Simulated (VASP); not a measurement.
The system is ReP.

```xyz
4
Lattice="3.7487 0.0000 0.0000 -1.8743 3.2464 0.0000 0.0000 0.0000 5.0802" Properties=species:S:1:pos:R:3 pbc="T T T"
Re    0.0000    0.0000    0.0000
Re    0.0000    0.0000    2.5401
P     0.0000    2.1643    1.2700
P     1.8743    1.0821    3.8101
```

Base run:

* Program: VASP 6.6.1
* Functional: PBE
* Potentials or basis: VASP PAW PBE potentials, release 64 (Re, P)
* Cutoff: 520 eV
* k mesh: 10 × 10 × 8
* Occupations: gaussian, width 0.05 eV
* Spin: no spin polarisation

Its results: band gap on the k mesh zero (bands 12 and 13 overlap by 1.05 eV); pressure 0.4 GPa.

**Question.** The run is repeated on the same cell with these changes: functional from PBE to LDA; potentials or basis from VASP PAW PBE potentials, release 64 (Re, P) to VASP PAW LDA potentials, release 64 (Re, P). What comes out?

**Answer.** Band gap on the k mesh zero (bands 12 and 13 overlap by 1.03 eV); pressure -8.6 GPa.

Caveats: spin-orbit coupling is left out, which moves the levels of the heavy elements; the cell stands under tension (at least some runs).

Wall times with 4 atoms in the input: LDA single point, 81 s; PBE single point, 1.7 min. They ran on one MPI rank of AMD EPYC 9755. Launch command: `mpirun -np 1 vasp_std > vasp.out`. The times give a sense of scale, and aren't a controlled comparison. The hosts were shared, so the times are rough.
